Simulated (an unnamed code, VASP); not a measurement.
One calculation of Ni3Ge, two programs

```
CELL_PARAMETERS angstrom
3.52491 0.00000 0.00000
0.00000 3.52491 0.00000
0.00000 0.00000 3.52491
ATOMIC_POSITIONS crystal
Ni 0.50000 0.00000 0.50000
Ni 0.00000 0.50000 0.50000
Ni 0.50000 0.50000 0.00000
Ge 0.00000 0.00000 0.10639
```

Change from the starting cell: all Ge atoms moved +0.375 Å, as atom 4 along Cartesian [0 0 1].

Alike in both runs: task single point; functional PBEsol; k mesh 14 × 14 × 14; occupations gaussian, width 0.15 eV; no spin polarisation.

|  | VASP | unnamed code |
| --- | --- | --- |
| version | VASP 6.6.1 | unnamed code |
| potentials or method | VASP PAW PBE potentials, release 64 (Ni, Ge_d) | scalar-relativistic, plane waves, PAW |
| plane-wave cutoff (eV) | 520 | 420 |
| valence electrons in the cell | 44 | 68 |

The unnamed code gave:

| Quantity | Value |
| --- | --- |
| gap on the k mesh at the Fermi level (eV) | none |
| pressure (GPa) | 8.3 |
| traceless stress, the component that is largest in VASP (GPa) | 0.54 |
| rms of the force components (eV/Å) | 1.152 |

Q: Estimate VASP's values.

A: gap on the k mesh at the Fermi level (eV): none; pressure (GPa): 8.6; traceless stress, the component that is largest in VASP (GPa): 0.47; rms of the force components (eV/Å): 1.166.

VASP's potentials were made for PBE, not for PBEsol. Atom by atom the forces differ by 0.013 eV/Å (rms over components). A gap of «none» marks a metal or a gap that the smearing closes. VASP's potentials hold 44 valence electrons a cell and the unnamed code's 68, so a difference there can come from the potentials and not from the codes.

Time and hardware:

- unnamed code: 32 s of wall time on 1 thread of a virtual AMD Turin (Zen 5), started by `dft run input.yaml --threads 1 --pin off --max-ram 2560MiB --backend cpu --events-out ev --progress --plain --runs-dir out`.

Each run was timed once on a shared host, so it is rough. A run may also have computed things that aren't shown. The unnamed code was a development build. These times show the scale of the cost.
